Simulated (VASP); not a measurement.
# H3ClO (R3m) in VASP: single point with LDA

Aim: the single point of H3ClO with LDA.

Everything below comes from runs of VASP 6.6.1. Logs are shortened: lines on timing, memory, paths and dates and some standing lists are left out, and cuts for length are marked.

## 1. The cell of the first run

It takes space group R3m (No. 160, trigonal). Conventional cell: a = 4.782 Å, b = 4.782 Å, c = 10.450 Å, α = 90.00°, β = 90.00°, γ = 120.00°. Within 1.4 Å of H (site symmetry m) lie 1 O at 1.03 Å. Cl (site symmetry 3m) has 3 H at 1.92 Å within 2.5 Å. O (site symmetry 3m) has 3 H at 1.03 Å within 1.4 Å.

## 2. Single point, LDA

INCAR reads:

```
SYSTEM = H3ClO
PREC     = Accurate       ! precision mode
ENCUT    = 600            ! plane-wave cutoff, eV
EDIFF    = 1E-6           ! SCF threshold, eV
ISMEAR   = 0              ! smearing method
SIGMA    = 0.1            ! smearing width, eV
LREAL    = .FALSE.        ! projectors in reciprocal space
LASPH    = .TRUE.         ! aspherical terms in the spheres
NELM     = 120            ! most SCF steps
ALGO     = Normal         ! electronic algorithm
ISIF     = 2              ! what is computed and relaxed
LWAVE    = .FALSE.        ! write WAVECAR
LCHARG   = .TRUE.         ! write CHGCAR
LELF     = .TRUE.         ! ELF
LVHAR    = .TRUE.       
NBANDS   = 16             ! bands
GGA_COMPAT= .FALSE.
```

KPOINTS reads:

```
regular mesh
0
G
  6 6 6
  0 0 0
```

POSCAR reads:

```
H3ClO
1.0
    2.3909349227      1.3804069213      3.4831942369
   -2.3909349227      1.3804069213      3.4831942369
    0.0000000000     -2.7608138425      3.4831942369
H Cl O
3 1 1
Direct
    0.6483669600      0.2967664100      0.2967664100
    0.2967664100      0.6483669600      0.2967664100
    0.2967664100      0.2967664100      0.6483669600
    0.0153150400      0.0153150400      0.0153150400
    0.4467861800      0.4467861800      0.4467861800
```

Potentials or basis: VASP PAW LDA potentials, release 64 (H, Cl, O).

The run is started by

```console
$ cat potpaw_LDA.64/H/POTCAR potpaw_LDA.64/Cl/POTCAR potpaw_LDA.64/O/POTCAR > POTCAR
$ mpirun -np 1 vasp_std > vasp.out
```

OUTCAR:

```text
SYSTEM = H3ClO
   PREC = Accurate
   ENCUT = 600
   EDIFF = 1E-6
   ISMEAR = 0
   LREAL = .FALSE.
   LASPH = .TRUE.
   NELM = 120
   ISIF = 2

 ion  position               nearest neighbor table
   1  0.648  0.297  0.297-   5 1.03
   2  0.297  0.648  0.297-   5 1.03
   3  0.297  0.297  0.648-   5 1.03
   4  0.015  0.015  0.015-
   5  0.447  0.447  0.447-   1 1.03   2 1.03   3 1.03

  LATTYP: Found a trigonal (rhomboedric) cell.
 ALAT       =     4.4446299244
 COS(alpha) =     0.4212456146

  Lattice vectors:

 A1 = (   2.3909349227,   1.3804069213,   3.4831942369)
 A2 = (  -2.3909349227,   1.3804069213,   3.4831942369)
 A3 = (   0.0000000000,  -2.7608138425,   3.4831942369)

Analysis of symmetry for initial positions (statically):
=====================================================================
 Subroutine PRICEL returns:
 Original cell was already a primitive cell.

 Routine SETGRP: Setting up the symmetry group for a
 trigonal (rhombohedral) supercell.

 Subroutine GETGRP returns: Found  6 space group operations
 (whereof  6 operations were pure point group operations)
 out of a pool of 12 trial point group operations.

The static configuration has the point symmetry C_3v.

Analysis of symmetry for dynamics (positions and initial velocities):
=====================================================================
 Subroutine PRICEL returns:
 Original cell was already a primitive cell.

 Routine SETGRP: Setting up the symmetry group for a
 trigonal (rhombohedral) supercell.

 Subroutine GETGRP returns: Found  6 space group operations
 (whereof  6 operations were pure point group operations)
 out of a pool of 12 trial point group operations.

The dynamic configuration has the point symmetry C_3v.

 Subroutine INISYM returns: Found  6 space group operations
 (whereof  6 operations are pure point group operations),
 and found     1 'primitive' translations

----------------------------------------------------------------------------------------

                                     Primitive cell

  volume of cell :      68.9769

  direct lattice vectors                    reciprocal lattice vectors
     2.390934923  1.380406921  3.483194237     0.209123216  0.120737345  0.095697601
    -2.390934923  1.380406921  3.483194237    -0.209123216  0.120737345  0.095697601
     0.000000000 -2.760813843  3.483194237     0.000000000 -0.241474690  0.095697601

  length of vectors
     4.444629924  4.444629924  4.444629924     0.259746139  0.259746139  0.259746139

  position of ions in fractional coordinates (direct lattice)
     0.648366960  0.296766410  0.296766410
     0.296766410  0.648366960  0.296766410
     0.296766410  0.296766410  0.648366960
     0.015315040  0.015315040  0.015315040
     0.446786180  0.446786180  0.446786180

  ion indices of the primitive-cell ions
   primitive index   ion index
                 1           1
                 2           2
                 3           3
                 4           4
                 5           5

----------------------------------------------------------------------------------------

 KPOINTS: regular mesh

Automatic generation of k-mesh.
 Grid dimensions read from file:
 generate k-points for:    6    6    6

 Generating k-lattice:

  Cartesian coordinates                     Fractional coordinates (reciprocal lattice)
     0.034853869  0.020122891  0.015949600     0.166666667 -0.000000000 -0.000000000
    -0.034853869  0.020122891  0.015949600    -0.000000000  0.166666667 -0.000000000
     0.000000000 -0.040245782  0.015949600     0.000000000  0.000000000  0.166666667

  Length of vectors
     0.043291023  0.043291023  0.043291023

  Shift w.r.t. Gamma in fractional coordinates (k-lattice)
     0.000000000  0.000000000  0.000000000

 Subroutine IBZKPT returns following result:
 ===========================================

 Found     32 irreducible k-points:

 Following reciprocal coordinates:
            Coordinates               Weight
  0.000000  0.000000  0.000000      1.000000
  0.166667  0.000000 -0.000000      6.000000
  0.333333 -0.000000 -0.000000      6.000000
  0.500000 -0.000000 -0.000000      3.000000
  0.166667  0.166667 -0.000000      6.000000
  0.333333  0.166667 -0.000000     12.000000
[... 16 lines left out ...]
  0.500000  0.500000  0.166667      6.000000
 -0.333333  0.500000  0.166667     12.000000
 [... further k-points ...]
   k-points           NKPTS =     32   k-points in BZ     NKDIM =     32   number of bands    NBANDS=     16
   number of dos      NEDOS =    301   number of ions     NIONS =      5
   total plane-waves  NPLWV =  46656
   dimension x,y,z NGX =    36 NGY =   36 NGZ =   36
   dimension x,y,z NGXF=    72 NGYF=   72 NGZF=   72
   ions per type =               3   1   1
   NGX,Y,Z   is equivalent  to a cutoff of  13.47, 13.47, 13.47 a.u.
   NGXF,Y,Z  is equivalent  to a cutoff of  26.93, 26.93, 26.93 a.u.
 SYSTEM =  H3ClO
   PREC   = accura    normal or accurate (medium, high low for compatibility)
   ISTART =      0    job   : 0-new  1-cont  2-samecut
   ICHARG =      2    charge: 1-file 2-atom 10-const
   ISPIN  =      1    spin polarized calculation?
   LNONCOLLINEAR =      F non collinear calculations
   LSORBIT =      F    spin-orbit coupling
   LASPH  =      T    aspherical Exc in radial PAW
   ENCUT  =  600.0 eV  44.10 Ry    6.64 a.u.   8.88  8.88  8.88*2*pi/ulx,y,z
   NELM   =    120;   NELMIN=  2; NELMDL= -5     # of ELM steps
   EDIFF  = 0.1E-05   stopping-criterion for ELM
   LREAL  =      F    real-space projection
   EDIFFG = 0.1E-04   stopping-criterion for IOM
   NSW    =      0    number of steps for IOM
   IBRION =     -1    ionic relax: 0-MD 1-quasi-New 2-CG
   NFREE  =      0    steps in history (QN), initial steepest desc. (CG)
   ISIF   =      2    stress and relaxation
   ISYM   =      2    0-nonsym 1-usesym 2-fastsym
   POTIM  = 0.5000    time-step for ionic-motion
   TEBEG  =    0.0;   TEEND  =   0.0 temperature during run
   PSTRESS=    0.0 pullay stress
   NELECT =      16.0000    total number of electrons
   NUPDOWN=      -1.0000    fix difference up-down
   EMIN   =  10.00;   EMAX   =-10.00  energy-range for DOS
   EFERMI =   0.00;   METHOD = LEGACY
   ISMEAR =     0;   SIGMA  =   0.10  broadening in eV -4-tet -1-fermi 0-gaus
   EFERMI_NEDOS =   21; number of points for ismear=-14 and -15
   IALGO  =     38    algorithm
   IMIX   =      4    mixing-type and parameters
     AMIX     =   0.40;   BMIX     =  1.00
     AMIX_MAG =   1.60;   BMIX_MAG =  1.00
  volume/ion in A,a.u.               =      13.80        93.10
  Fermi-wavevector in a.u.,A,eV,Ry     =   1.005882  1.900841 13.766346  1.011798
  Thomas-Fermi vector in A             =   2.138589
   LORBIT       =      0    0 simple, 1 ext, 2 COOP (PROOUT), +10 PAW based schemes
   GGA     = CA    functional components
   LHFCALC =     F    Hartree Fock is set to
   AEXX    =    0.0000 exact exchange contribution
   IVDW    =     0    specifies the selected vdW correction
   LEPSILON=     F    determine dielectric tensor
   LRPA    =     F    only Hartree local field effects (RPA)
 non-spin polarized calculation
 Gauss-broadening in eV      SIGMA  =   0.10
  energy-cutoff  :      600.00
  volume of cell :       68.98
 maximum number of plane-waves:      2330
   NGX = 17   NGY = 17   NGZ = 17

 number of electron      16.0000001 magnetization

 Free energy of the ion-electron system (eV)
  ---------------------------------------------------
  ext. energy  EPLUGINS =         0.00000000
  ---------------------------------------------------
  free energy    TOTEN  =       -22.98060225 eV

  energy without entropy =      -22.98060225  energy(sigma->0) =      -22.98060225

 E-fermi :  -2.5631     XC(G=0):  -7.5391

 val. band max:       -3.0194790922   @ k =   0.0000   0.0000   0.0000
 cond. band min:       2.1155493061   @ k =   0.0000   0.0000   0.0000
 fundamental gap:      5.1350283983
 Fermi energy:        -2.5630574301

 k-point     1 :       0.0000    0.0000    0.0000
  band No.  band energies     occupation
      1     -23.0927      2.00000
      2     -15.1933      2.00000
      3     -10.4673      2.00000
      4     -10.4673      2.00000
      5      -5.7214      2.00000
      6      -3.4060      2.00000
[... 8 lines left out ...]
     15       9.9547      0.00000
     16      11.0325      0.00000

 k-point     2 :       0.1667    0.0000   -0.0000
  band No.  band energies     occupation
      1     -23.0837      2.00000
      2     -15.2492      2.00000
      3     -10.4732      2.00000
      4     -10.3611      2.00000
      5      -5.7650      2.00000
      6      -3.6249      2.00000
[... 8 lines left out ...]
     15      10.3768      0.00000
     16      11.1751      0.00000

 k-point     3 :       0.3333   -0.0000   -0.0000
  band No.  band energies     occupation
      1     -23.0654      2.00000
      2     -15.3565      2.00000
      3     -10.4847      2.00000
      4     -10.1452      2.00000
      5      -5.8674      2.00000
      6      -4.0085      2.00000
[... 8 lines left out ...]
     15      10.5547      0.00000
     16      10.6903      0.00000

 k-point     4 :       0.5000   -0.0000   -0.0000
  band No.  band energies     occupation
      1     -23.0562      2.00000
      2     -15.4081      2.00000
      3     -10.4905      2.00000
      4     -10.0345      2.00000
      5      -5.9281      2.00000
      6      -4.1733      2.00000
[... 8 lines left out ...]
     15      10.6035      0.00000
     16      10.9226      0.00000
[... 324 lines left out ...]
 k-point    22 :      -0.1667    0.3333    0.1667
  band No.  band energies     occupation
      1     -23.0551      2.00000
      2     -15.3839      2.00000
      3     -10.5519      2.00000
      4     -10.0527      2.00000
      5      -6.0371      2.00000
      6      -3.8458      2.00000
[... 8 lines left out ...]
     15       9.6684      0.00000
     16      11.7721      0.00000

 k-point    23 :       0.5000    0.5000    0.1667
  band No.  band energies     occupation
      1     -23.0556      2.00000
      2     -15.2962      2.00000
      3     -10.5474      2.00000
      4     -10.2274      2.00000
      5      -6.1069      2.00000
      6      -3.7366      2.00000
[... 8 lines left out ...]
     15      10.0855      0.00000
     16      11.6759      0.00000

 k-point    24 :      -0.3333    0.5000    0.1667
  band No.  band energies     occupation
      1     -23.0502      2.00000
      2     -15.3546      2.00000
      3     -10.5709      2.00000
      4     -10.1071      2.00000
      5      -6.1457      2.00000
      6      -3.7081      2.00000
[... 8 lines left out ...]
     15      10.0791      0.00000
     16      11.3782      0.00000

 [... further k-points ...]
[... 5 lines left out ...]
  --------------------------------------------------------------------------------------
  -------------------------------------------------------------------------------------
  Total       -0.5925171     -0.5925171     -0.5855096      0.0000000     -0.0000000      0.0000000
  in kB      -13.7628279    -13.7628279    -13.6000590      0.0000000     -0.0000000      0.0000000
  external PRESSURE =     -13.7085716 kB  Pullay stress =       0.0000000 kB

 VOLUME and BASIS-vectors are now :
 -----------------------------------------------------------------------------
  energy-cutoff  :      600.00
  volume of cell :       68.98
      direct lattice vectors                 reciprocal lattice vectors
     2.390934923  1.380406921  3.483194237     0.209123216  0.120737345  0.095697601
    -2.390934923  1.380406921  3.483194237    -0.209123216  0.120737345  0.095697601
     0.000000000 -2.760813843  3.483194237     0.000000000 -0.241474690  0.095697601

 POSITION                                       TOTAL-FORCE (eV/Angst)
 -----------------------------------------------------------------------------------
      0.84065      0.48535      4.32578         0.249882      0.144269     -0.049032
     -0.84065      0.48535      4.32578        -0.249882      0.144269     -0.049032
      0.00000     -0.97070      4.32578         0.000000     -0.288539     -0.049032
      0.00000      0.00000      0.16004         0.000000      0.000000      0.110359
      0.00000      0.00000      4.66873         0.000000      0.000000      0.036737
 -----------------------------------------------------------------------------------
    total drift:                               -0.000000      0.000000      0.000571

  FREE ENERGIE OF THE ION-ELECTRON SYSTEM (eV)
  ---------------------------------------------------
  free  energy   TOTEN  =       -22.9806022524 eV

  energy  without entropy=      -22.9806022524  energy(sigma->0) =      -22.98060225
```

It took 20 s on 1 thread of Intel Xeon 8481C, shared host; peak memory 0.18 GiB.

Results:

| Property | Result |
| --- | --- |
| Free energy | -22.9806 eV |
| Pressure | -1.4 GPa |
| Largest force | 0.293 eV/Å |
| Band gap on the k mesh | 5.13 eV |

Forces in eV/Å, atoms in the order of the input:
```
H    0.250  0.144 -0.049
H   -0.250  0.144 -0.049
H    0.000 -0.289 -0.049
Cl   0.000  0.000  0.110
O    0.000  0.000  0.037
```

Levels at points of the mesh, in eV from the valence-band top:
| k point | band 5 | band 6 | band 7 | band 8 | band 9 | band 10 | band 11 | band 12 |
| --- | --- | --- | --- | --- | --- | --- | --- | --- |
| (0.00, 0.00, 0.00) | -2.70 | -0.39 | -0.39 | 0.00 | 5.13 | 9.83 | 9.83 | 10.49 |
| (0.50, 0.00, 0.00) | -2.91 | -1.15 | -0.38 | -0.02 | 7.61 | 8.94 | 9.79 | 10.39 |
| (0.50, 0.50, 0.00) | -3.15 | -0.56 | -0.39 | -0.25 | 7.44 | 8.38 | 9.62 | 10.44 |
| (0.50, 0.50, 0.50) | -2.92 | -0.78 | -0.64 | -0.64 | 7.36 | 9.73 | 10.21 | 10.21 |
